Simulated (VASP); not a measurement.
Input of a VASP 6.6.1 run:

INCAR

```
SYSTEM = Ca31NbO32
PREC     = Accurate       ! precision mode
ENCUT    = 520            ! plane-wave cutoff, eV
EDIFF    = 1E-6           ! SCF threshold, eV
ISMEAR   = -1             ! smearing method
SIGMA    = 0.05           ! smearing width, eV
LREAL    = Auto         
LASPH    = .TRUE.         ! aspherical terms in the spheres
NELM     = 80             ! most SCF steps
ALGO     = Normal         ! electronic algorithm
ISIF     = 2              ! what is computed and relaxed
LWAVE    = .FALSE.        ! write WAVECAR
LCHARG   = .FALSE.        ! write CHGCAR
GGA      = PS             ! functional
NBANDS   = 296            ! bands
NELECT   = 512.0
```

The input KPOINTS:

```
regular mesh
0
G
  1 1 1
  0 0 0
```

POSCAR

```
Ca31NbO32
1.0
    9.5352000000      0.0000000000      0.0000000000
    0.0000000000      9.5352000000      0.0000000000
    0.0000000000      0.0000000000      9.5352000000
O Ca Nb
32 31 1
Direct
    0.2519480000      0.0000410000      0.0000840000
    0.2555000000      0.0001230000      0.5001040000
    0.2555760000      0.5000230000      0.0002340000
    0.2863160000      0.5000870000      0.5001530000
    0.7482040000      0.0001160000      0.0001320000
    0.7445980000      0.0000630000      0.5001100000
    0.7446310000      0.5000950000      0.0001340000
    0.7139890000      0.5000480000      0.5001120000
    0.0001110000      0.2519770000      0.0001190000
    0.0001120000      0.2555740000      0.5000950000
    0.0000790000      0.7482190000      0.0001270000
    0.0000120000      0.7446570000      0.5000990000
    0.5001070000      0.2555240000      0.0001990000
    0.5001400000      0.2862290000      0.5001420000
    0.5001400000      0.7446700000      0.0000930000
    0.5001010000      0.7138680000      0.5001530000
    0.0001500000      0.0000720000      0.2520460000
    0.0001450000      0.0001050000      0.7482680000
    0.0001170000      0.5000470000      0.2556630000
    0.0000590000      0.5000690000      0.7447370000
    0.5001470000      0.0000650000      0.2557060000
    0.5001670000      0.0000190000      0.7446840000
    0.5000070000      0.5000510000      0.2862920000
    0.5000990000      0.5000440000      0.7138840000
    0.2523860000      0.2522460000      0.2523000000
    0.2524400000      0.2522900000      0.7477710000
    0.2523780000      0.7477660000      0.2523370000
    0.2524040000      0.7478070000      0.7478690000
    0.7478740000      0.2523330000      0.2524020000
    0.7479340000      0.2523770000      0.7478870000
    0.7478630000      0.7477850000      0.2524240000
    0.7479440000      0.7478780000      0.7478850000
    0.0001610000      0.0000250000      0.0001060000
    0.0000420000      0.0000520000      0.5001770000
    0.0000290000      0.5000690000      0.0001490000
    0.9997970000      0.5001090000      0.5001540000
    0.5000820000      0.0000330000      0.0001960000
    0.5000860000      0.0000740000      0.5001680000
    0.5000620000      0.5000580000      0.0003520000
    0.2487200000      0.2486730000      0.0001010000
    0.2470110000      0.2470570000      0.5001200000
    0.2487250000      0.7514060000      0.0001070000
    0.2470400000      0.7530290000      0.5001720000
    0.7514520000      0.2486920000      0.0001480000
    0.7531050000      0.2470530000      0.5002030000
    0.7514720000      0.7515020000      0.0001400000
    0.7530320000      0.7531130000      0.5002230000
    0.2487420000      0.0000270000      0.2487650000
    0.2487500000      0.0000400000      0.7514950000
    0.2470140000      0.5000180000      0.2471270000
    0.2470830000      0.5000770000      0.7531360000
    0.7514460000      0.0000750000      0.2487830000
    0.7514640000      0.0000700000      0.7515810000
    0.7530660000      0.5000730000      0.2471640000
    0.7530300000      0.5001070000      0.7531710000
    0.0001150000      0.2486660000      0.2487300000
    0.0001340000      0.2487150000      0.7515390000
    0.0000930000      0.7514670000      0.2487540000
    0.0001080000      0.7514760000      0.7515430000
    0.5000660000      0.2470040000      0.2471370000
    0.5000800000      0.2470440000      0.7531190000
    0.5000940000      0.7530280000      0.2472000000
    0.5001040000      0.7530220000      0.7531520000
    0.5000700000      0.5000320000      0.5001390000
```

Potentials or basis: VASP PAW PBE potentials, release 64 (O, Ca_sv, Nb_sv).

The run is started by

```console
$ cat potpaw_PBE.64/O/POTCAR potpaw_PBE.64/Ca_sv/POTCAR potpaw_PBE.64/Nb_sv/POTCAR > POTCAR
$ mpirun -np 1 vasp_gam > vasp.out
```

**Question.** Estimate the largest force.

**Answer.** 0.173 eV/Å.

Forces in eV/Å, atoms in the order of the input:
```
O    0.036  0.000  0.001
O    0.073 -0.007  0.002
O    0.069  0.003 -0.011
O    0.170 -0.002  0.000
O   -0.033 -0.002  0.001
O   -0.069  0.001  0.003
O   -0.072  0.000  0.001
O   -0.173  0.002  0.000
O    0.001  0.032  0.000
O   -0.002  0.069  0.003
O    0.002 -0.035  0.000
O    0.005 -0.071  0.005
O   -0.001  0.070 -0.007
O   -0.003  0.171 -0.001
O   -0.003 -0.073  0.003
O   -0.001 -0.169 -0.002
O   -0.002 -0.001  0.031
O   -0.001 -0.003 -0.034
O   -0.004  0.001  0.067
O    0.004  0.002 -0.071
O   -0.004 -0.003  0.064
O   -0.003  0.002 -0.068
O    0.006  0.000  0.168
O    0.000  0.001 -0.164
O    0.017  0.015  0.018
O    0.016  0.018 -0.008
O    0.017 -0.011  0.018
O    0.014 -0.016 -0.014
O   -0.015  0.016  0.016
O   -0.019  0.013 -0.015
O   -0.016 -0.014  0.015
O   -0.019 -0.018 -0.014
Ca  -0.004  0.005  0.004
Ca   0.001  0.002 -0.004
Ca   0.001  0.000  0.001
Ca   0.002 -0.002  0.000
Ca   0.000  0.001 -0.002
Ca  -0.001  0.000  0.000
Ca   0.002  0.000 -0.001
Ca  -0.022 -0.022  0.002
Ca  -0.044 -0.044 -0.002
Ca  -0.021  0.023  0.004
Ca  -0.045  0.047 -0.005
Ca   0.024 -0.021  0.000
Ca   0.046 -0.046 -0.005
Ca   0.021  0.019  0.002
Ca   0.048  0.045 -0.006
Ca  -0.025  0.001 -0.020
Ca  -0.022  0.002  0.021
Ca  -0.045  0.001 -0.041
Ca  -0.046 -0.003  0.046
Ca   0.026  0.000 -0.021
Ca   0.023  0.002  0.019
Ca   0.048 -0.002 -0.046
Ca   0.048 -0.003  0.047
Ca  -0.002 -0.022 -0.020
Ca  -0.003 -0.022  0.020
Ca  -0.001  0.021 -0.019
Ca  -0.002  0.019  0.020
Ca   0.002 -0.043 -0.043
Ca   0.003 -0.045  0.049
Ca   0.000  0.048 -0.047
Ca   0.001  0.048  0.046
Nb   0.000 -0.001 -0.003
```

Caveat: the k points lie up to 0.66 Å⁻¹ apart; the cell carries a net charge on a neutralising background, which shifts energy and pressure; the PAW data sets were made with another functional, which shifts forces and pressure a little.

The PBEsol single point behind this (64 atoms in its input) needed 9.4 min on one MPI rank of Intel Xeon Platinum 8259CL (Skylake/Cascade Lake). The host was shared, so the time is rough.
